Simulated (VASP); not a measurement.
# ScAlN2 (I-42d) in VASP: a series of runs

Runs on ScAlN2. Level: PBE. Tasks: single point.

Program: VASP 6.6.1. These are calculated values, not measurements. Logs are shortened: lines on timing, memory, paths and dates and some standing lists are left out, and cuts for length are marked.

### 1 The cell of the first run

It takes space group I-42d (No. 122, tetragonal). Conventional cell: a = 4.678 Å, b = 4.678 Å, c = 9.175 Å, α = 90.00°, β = 90.00°, γ = 90.00°. Within 2.8 Å of Sc (site symmetry -4) lie 4 N at 2.10 Å. Al (site symmetry -4) has 4 N at 1.93 Å within 2.6 Å. N (site symmetry 2) has 2 Al at 1.93 Å and 2 Sc at 2.10 Å within 2.6 Å.

The cell was generated, and may not be a known phase.

### 2 Single point, PBE

Input file INCAR:

```
SYSTEM = ScAlN2
PREC     = Accurate       ! precision mode
ENCUT    = 600            ! plane-wave cutoff, eV
EDIFF    = 1E-6           ! SCF threshold, eV
ISMEAR   = 0              ! smearing method
SIGMA    = 0.15           ! smearing width, eV
LREAL    = .FALSE.        ! projectors in reciprocal space
LASPH    = .TRUE.         ! aspherical terms in the spheres
NELM     = 120            ! most SCF steps
ALGO     = Normal         ! electronic algorithm
ISIF     = 2              ! what is computed and relaxed
LWAVE    = .FALSE.        ! write WAVECAR
LCHARG   = .FALSE.        ! write CHGCAR
GGA      = PE             ! functional
NBANDS   = 34             ! bands
GGA_COMPAT= .FALSE.
```

Input file KPOINTS:

```
regular mesh
0
G
  4 4 4
  0 0 0
```

Input file POSCAR:

```
ScAlN2
1.0
   -2.3390900234      2.3390900234      4.5877075894
    2.3390900234     -2.3390900234      4.5877075894
    2.3390900234      2.3390900234     -4.5877075894
Sc Al N
2 2 4
Direct
    0.5000000000      0.5000000000      0.0000000000
    0.2500000000      0.7500000000      0.5000000000
    0.0000000000      0.0000000000      0.0000000000
    0.7500000000      0.2500000000      0.5000000000
    0.3750000000      0.3438527784      0.4688527784
    0.6561472216      0.1250000000      0.0311472216
    0.8750000000      0.9061472216      0.5311472216
    0.0938527784      0.6250000000      0.9688527784
```

Potentials or basis: VASP PAW PBE potentials, release 64 (Sc_sv, Al, N).

The run is started by

```console
> cat potpaw_PBE.64/Sc_sv/POTCAR potpaw_PBE.64/Al/POTCAR potpaw_PBE.64/N/POTCAR > POTCAR
> mpirun -np 1 vasp_std > vasp.out
```

OUTCAR:

```text
SYSTEM = ScAlN2
   PREC = Accurate
   ENCUT = 600
   EDIFF = 1E-6
   ISMEAR = 0
   LREAL = .FALSE.
   LASPH = .TRUE.
   NELM = 120
   ISIF = 2
   GGA = PE

 ion  position               nearest neighbor table
   1  0.500  0.500  0.000-   7 2.10   6 2.10   8 2.10   5 2.10   4 3.28   4 3.28   2 3.28   2 3.28
                             4 3.28   2 3.28   2 3.28   4 3.28   3 3.31   3 3.31   3 3.31   3 3.31
   2  0.250  0.750  0.500-   6 2.10   5 2.10   7 2.10   8 2.10   3 3.28   1 3.28   3 3.28   1 3.28
                             3 3.28   1 3.28   3 3.28   1 3.28   4 3.31   4 3.31   4 3.31   4 3.31
   3  0.000  0.000  0.000-   5 1.93   8 1.93   6 1.93   7 1.93   4 3.28   2 3.28   2 3.28   4 3.28
                             2 3.28   4 3.28   4 3.28   2 3.28   1 3.31   1 3.31   1 3.31   1 3.31
   4  0.750  0.250  0.500-   5 1.93   8 1.93   7 1.93   6 1.93   1 3.28   3 3.28   1 3.28   3 3.28
                             1 3.28   3 3.28   1 3.28   3 3.28   2 3.31   2 3.31   2 3.31   2 3.31
   5  0.375  0.344  0.469-   3 1.93   4 1.93   1 2.10   2 2.10
   6  0.656  0.125  0.031-   3 1.93   4 1.93   1 2.10   2 2.10
   7  0.875  0.906  0.531-   4 1.93   3 1.93   2 2.10   1 2.10
   8  0.094  0.625  0.969-   3 1.93   4 1.93   2 2.10   1 2.10

  LATTYP: Found a body centered tetragonal cell.
 ALAT       =     4.6781800468
 C/A-ratio  =     1.9613215154

  Lattice vectors:

 A1 = (  -2.3390900234,   2.3390900234,   4.5877075894)
 A2 = (   2.3390900234,  -2.3390900234,   4.5877075894)
 A3 = (   2.3390900234,   2.3390900234,  -4.5877075894)

Analysis of symmetry for initial positions (statically):
=====================================================================
 Subroutine PRICEL returns:
 Original cell was already a primitive cell.

 Routine SETGRP: Setting up the symmetry group for a
 body centered tetragonal supercell.

 Subroutine GETGRP returns: Found  8 space group operations
 (whereof  4 operations were pure point group operations)
 out of a pool of 16 trial point group operations.

The static configuration has the point symmetry S_4 .
 The point group associated with its full space group is D_2d.

Analysis of symmetry for dynamics (positions and initial velocities):
=====================================================================
 Subroutine PRICEL returns:
 Original cell was already a primitive cell.

 Routine SETGRP: Setting up the symmetry group for a
 body centered tetragonal supercell.

 Subroutine GETGRP returns: Found  8 space group operations
 (whereof  4 operations were pure point group operations)
 out of a pool of 16 trial point group operations.

The dynamic configuration has the point symmetry S_4 .
 The point group associated with its full space group is D_2d.

 Subroutine INISYM returns: Found  8 space group operations
 (whereof  4 operations are pure point group operations),
 and found     1 'primitive' translations

----------------------------------------------------------------------------------------

                                     Primitive cell

  volume of cell :     100.4037

  direct lattice vectors                    reciprocal lattice vectors
    -2.339090023  2.339090023  4.587707589     0.000000000  0.213758340  0.108986894
     2.339090023 -2.339090023  4.587707589     0.213758340  0.000000000  0.108986894
     2.339090023  2.339090023 -4.587707589     0.213758340  0.213758340  0.000000000

  length of vectors
     5.655947772  5.655947772  5.655947772     0.239939098  0.239939098  0.302299943

  position of ions in fractional coordinates (direct lattice)
     0.500000000  0.500000000  0.000000000
     0.250000000  0.750000000  0.500000000
     0.000000000  0.000000000  0.000000000
     0.750000000  0.250000000  0.500000000
     0.375000000  0.343852778  0.468852778
     0.656147222  0.125000000  0.031147222
     0.875000000  0.906147222  0.531147222
     0.093852778  0.625000000  0.968852778

  ion indices of the primitive-cell ions
   primitive index   ion index
                 1           1
                 2           2
                 3           3
                 4           4
                 5           5
                 6           6
                 7           7
                 8           8

----------------------------------------------------------------------------------------

 KPOINTS: regular mesh

Automatic generation of k-mesh.
 Grid dimensions read from file:
 generate k-points for:    4    4    4

 Generating k-lattice:

  Cartesian coordinates                     Fractional coordinates (reciprocal lattice)
     0.000000000  0.053439585  0.027246723     0.250000000 -0.000000000  0.000000000
     0.053439585  0.000000000  0.027246723    -0.000000000  0.250000000  0.000000000
     0.053439585  0.053439585  0.000000000     0.000000000  0.000000000  0.250000000

  Length of vectors
     0.059984775  0.059984775  0.075574986

  Shift w.r.t. Gamma in fractional coordinates (k-lattice)
     0.000000000  0.000000000  0.000000000

 Subroutine IBZKPT returns following result:
 ===========================================

 Found     13 irreducible k-points:

 Following reciprocal coordinates:
            Coordinates               Weight
  0.000000  0.000000  0.000000      1.000000
  0.250000  0.000000 -0.000000      8.000000
  0.500000  0.000000 -0.000000      4.000000
  0.250000  0.250000 -0.000000      8.000000
  0.500000  0.250000 -0.000000     16.000000
 -0.250000  0.250000  0.000000      4.000000
  0.500000  0.500000 -0.000000      2.000000
  0.250000  0.250000  0.250000      2.000000
 -0.250000  0.250000  0.250000      4.000000
  0.500000  0.500000  0.250000      4.000000
 -0.250000  0.500000  0.250000      8.000000
 -0.250000 -0.250000  0.250000      2.000000
  0.500000  0.500000  0.500000      1.000000
   k-points           NKPTS =     13   k-points in BZ     NKDIM =     13   number of bands    NBANDS=     34
   number of dos      NEDOS =    301   number of ions     NIONS =      8
   total plane-waves  NPLWV = 110592
   dimension x,y,z NGX =    48 NGY =   48 NGZ =   48
   dimension x,y,z NGXF=    96 NGYF=   96 NGZF=   96
   ions per type =               2   2   4
   NGX,Y,Z   is equivalent  to a cutoff of  14.11, 14.11, 14.11 a.u.
   NGXF,Y,Z  is equivalent  to a cutoff of  28.22, 28.22, 28.22 a.u.
 SYSTEM =  ScAlN2
   PREC   = accura    normal or accurate (medium, high low for compatibility)
   ISTART =      0    job   : 0-new  1-cont  2-samecut
   ICHARG =      2    charge: 1-file 2-atom 10-const
   ISPIN  =      1    spin polarized calculation?
   LNONCOLLINEAR =      F non collinear calculations
   LSORBIT =      F    spin-orbit coupling
   LASPH  =      T    aspherical Exc in radial PAW
   ENCUT  =  600.0 eV  44.10 Ry    6.64 a.u.  11.30 11.30 11.30*2*pi/ulx,y,z
   NELM   =    120;   NELMIN=  2; NELMDL= -5     # of ELM steps
   EDIFF  = 0.1E-05   stopping-criterion for ELM
   LREAL  =      F    real-space projection
   EDIFFG = 0.1E-04   stopping-criterion for IOM
   NSW    =      0    number of steps for IOM
   IBRION =     -1    ionic relax: 0-MD 1-quasi-New 2-CG
   NFREE  =      0    steps in history (QN), initial steepest desc. (CG)
   ISIF   =      2    stress and relaxation
   ISYM   =      2    0-nonsym 1-usesym 2-fastsym
   POTIM  = 0.5000    time-step for ionic-motion
   TEBEG  =    0.0;   TEEND  =   0.0 temperature during run
   PSTRESS=    0.0 pullay stress
   NELECT =      48.0000    total number of electrons
   NUPDOWN=      -1.0000    fix difference up-down
   EMIN   =  10.00;   EMAX   =-10.00  energy-range for DOS
   EFERMI =   0.00;   METHOD = LEGACY
   ISMEAR =     0;   SIGMA  =   0.15  broadening in eV -4-tet -1-fermi 0-gaus
   EFERMI_NEDOS =   21; number of points for ismear=-14 and -15
   IALGO  =     38    algorithm
   IMIX   =      4    mixing-type and parameters
     AMIX     =   0.40;   BMIX     =  1.00
     AMIX_MAG =   1.60;   BMIX_MAG =  1.00
  volume/ion in A,a.u.               =      12.55        84.69
  Fermi-wavevector in a.u.,A,eV,Ry     =   1.280085  2.419009 22.294736  1.638617
  Thomas-Fermi vector in A             =   2.412533
   LORBIT       =      0    0 simple, 1 ext, 2 COOP (PROOUT), +10 PAW based schemes
   GGA     = PE    functional components
   LHFCALC =     F    Hartree Fock is set to
   AEXX    =    0.0000 exact exchange contribution
   IVDW    =     0    specifies the selected vdW correction
   LEPSILON=     F    determine dielectric tensor
   LRPA    =     F    only Hartree local field effects (RPA)
 non-spin polarized calculation
 Gauss-broadening in eV      SIGMA  =   0.15
  energy-cutoff  :      600.00
  volume of cell :      100.40
 maximum number of plane-waves:      3372
 NGX is ok and might be reduce to    48

 number of electron      48.0000001 magnetization

 Free energy of the ion-electron system (eV)
  ---------------------------------------------------
  ext. energy  EPLUGINS =         0.00000000
  ---------------------------------------------------
  free energy    TOTEN  =       -64.72452471 eV

  energy without entropy =      -64.72452471  energy(sigma->0) =      -64.72452471

 E-fermi :   4.7552     XC(G=0): -10.6196

 val. band max:        3.9821616179   @ k =   0.0000   0.0000   0.0000
 cond. band min:       6.6851374403   @ k =   0.0000   0.0000   0.0000
 fundamental gap:      2.7029758223
 Fermi energy:         4.7552222618

 k-point     1 :       0.0000    0.0000    0.0000
  band No.  band energies     occupation
      1     -43.1026      2.00000
      2     -43.0565      2.00000
      3     -21.9826      2.00000
      4     -21.8566      2.00000
      5     -21.8566      2.00000
      6     -21.7487      2.00000
[... 26 lines left out ...]
     33      11.1173      0.00000
     34      11.1187      0.00000

 k-point     2 :       0.2500    0.0000   -0.0000
  band No.  band energies     occupation
      1     -43.0977      2.00000
      2     -43.0613      2.00000
      3     -21.9718      2.00000
      4     -21.8751      2.00000
      5     -21.8656      2.00000
      6     -21.7510      2.00000
[... 399 lines left out ...]
 k-point    13 :       0.5000    0.5000    0.5000
  band No.  band energies     occupation
      1     -43.0796      2.00000
      2     -43.0796      2.00000
      3     -21.8959      2.00000
      4     -21.8959      2.00000
      5     -21.8596      2.00000
      6     -21.8596      2.00000
[... 26 lines left out ...]
     33      11.0301      0.00000
     34      11.0343      0.00000

------------------------ aborting loop because EDIFF is reached ----------------------------------------

  FORCE on cell =-STRESS in cart. coord.  units (eV):
  Direction    XX          YY          ZZ          XY          YZ          ZX
  --------------------------------------------------------------------------------------
  -------------------------------------------------------------------------------------
  Total        0.0801501      0.0801501     -0.2548637      0.0000000      0.0000000      0.0000000
  in kB        1.2789835      1.2789835     -4.0669515      0.0000000      0.0000000      0.0000000
  external PRESSURE =      -0.5029948 kB  Pullay stress =       0.0000000 kB

 VOLUME and BASIS-vectors are now :
 -----------------------------------------------------------------------------
  energy-cutoff  :      600.00
  volume of cell :      100.40
      direct lattice vectors                 reciprocal lattice vectors
    -2.339090023  2.339090023  4.587707589     0.000000000  0.213758340  0.108986894
     2.339090023 -2.339090023  4.587707589     0.213758340  0.000000000  0.108986894
     2.339090023  2.339090023 -4.587707589     0.213758340  0.213758340  0.000000000

 POSITION                                       TOTAL-FORCE (eV/Angst)
 -----------------------------------------------------------------------------------
      0.00000      0.00000      4.58771         0.000000      0.000000      0.000000
      2.33909      0.00000      2.29385         0.000000      0.000000     -0.000000
      0.00000      0.00000      0.00000        -0.000000      0.000000     -0.000000
      0.00000      2.33909      2.29385        -0.000000      0.000000      0.000000
      1.02383      1.16955      1.14693        -0.150064      0.000000     -0.000000
     -1.16955      1.31526      3.44078         0.000000      0.150064     -0.000000
      1.31526      1.16955      5.73463         0.150064      0.000000     -0.000000
      3.50864      1.02383     -1.14693         0.000000     -0.150064     -0.000000
 -----------------------------------------------------------------------------------
    total drift:                               -0.000000     -0.000000     -0.000000

  FREE ENERGIE OF THE ION-ELECTRON SYSTEM (eV)
  ---------------------------------------------------
  free  energy   TOTEN  =       -64.7245247099 eV

  energy  without entropy=      -64.7245247099  energy(sigma->0) =      -64.72452471
```

Wall time 98 s (1 thread of Intel Xeon (Emerald Rapids), shared host); peak memory 0.34 GiB.

Results:

```
Free energy            : -64.7245 eV
Pressure               : -0.1 GPa
Largest force          : 0.150 eV/Å
Band gap on the k mesh : 2.70 eV
```

Forces on the atoms (eV/Å):
```
Sc   0.000  0.000  0.000
Sc   0.000  0.000  0.000
Al   0.000  0.000  0.000
Al   0.000  0.000  0.000
N   -0.150  0.000  0.000
N    0.000  0.150  0.000
N    0.150  0.000  0.000
N    0.000 -0.150  0.000
```

Stress tensor (GPa, compression positive):
```
 0.13  0.00  0.00
 0.00  0.13  0.00
 0.00  0.00 -0.41
```

A k mesh can miss the band edges.

### 3 Single point, PBE

This run uses another cell than the first one, of 12.52 Å³/atom.

Input file INCAR:

```
ALGO     = Normal         # electronic algorithm
EDIFF    = 1E-6           # SCF threshold, eV
ENCUT    = 600            # plane-wave cutoff, eV
GGA      = PE             # functional
GGA_COMPAT= False        
ISIF     = 2              # what is computed and relaxed
ISMEAR   = 0              # smearing method
LASPH    = True           # aspherical terms in the spheres
LCHARG   = False          # write CHGCAR
LREAL    = False          # projectors in reciprocal space
LWAVE    = False          # write WAVECAR
NBANDS   = 34             # bands
NELM     = 120            # most SCF steps
PREC     = Accurate       # precision mode
SIGMA    = 0.15           # smearing width, eV
```

Input file KPOINTS:

```
k-points
0
Gamma
  4 4 4
```

Input file POSCAR:

```
ScAlN2
1.0
   -2.3460602612      2.3460602612      4.5510693686
    2.3460602612     -2.3460602612      4.5510693686
    2.3460602612      2.3460602612     -4.5510693686
Sc Al N
2 2 4
Direct
    0.0000000000      0.0000000000      0.0000000000
    0.7500000000      0.2500000000      0.5000000000
    0.5000000000      0.5000000000      0.0000000000
    0.2500000000      0.7500000000      0.5000000000
    0.5931346591      0.6250000000      0.4681346591
    0.1568653409      0.1250000000      0.5318653409
    0.8750000000      0.4068653409      0.0318653409
    0.3750000000      0.8431346591      0.9681346591
```

Potentials or basis: VASP PAW PBE potentials, release 64 (Sc_sv, Al, N).

The run is started by

```console
> cat potpaw_PBE.64/Sc_sv/POTCAR potpaw_PBE.64/Al/POTCAR potpaw_PBE.64/N/POTCAR > POTCAR
> mpirun -np 1 vasp_std > vasp.out
```

Wall time 2.1 min (1 thread of Intel Xeon 8481C, shared host); peak memory 0.34 GiB.

Results (log left out):

- Free energy: -64.7270 eV
- Pressure: 0.2 GPa
- Largest force: 0.091 eV/Å
- Band gap on the k mesh: 2.73 eV

Forces in eV/Å, atoms in the order of the input:
```
Sc   0.000  0.000  0.000
Sc   0.000  0.000  0.000
Al   0.000  0.000  0.000
Al   0.000  0.000  0.000
N    0.000 -0.091  0.000
N    0.000  0.091  0.000
N    0.091  0.000  0.000
N   -0.091  0.000  0.000
```

Levels at points of the mesh, in eV from the valence-band top:
```
           k point  band 20  band 21  band 22  band 23  band 24  band 25  band 26  band 27  band 28  band 29
(0.00, 0.00, 0.00)    -0.74    -0.74    -0.68     0.00     0.00     2.73     3.64     3.64     3.77     4.76
(0.50, 0.00, 0.00)    -1.23    -0.54    -0.44    -0.28    -0.22     3.71     3.73     4.55     4.63     4.93
(0.50, 0.50, 0.00)    -0.65    -0.57    -0.57    -0.37    -0.37     4.58     4.58     4.81     4.81     4.85
(0.50, 0.50, 0.50)    -1.12    -0.99    -0.99    -0.02    -0.02     3.06     3.06     3.81     3.81     5.28
```

A k mesh can miss the band edges.
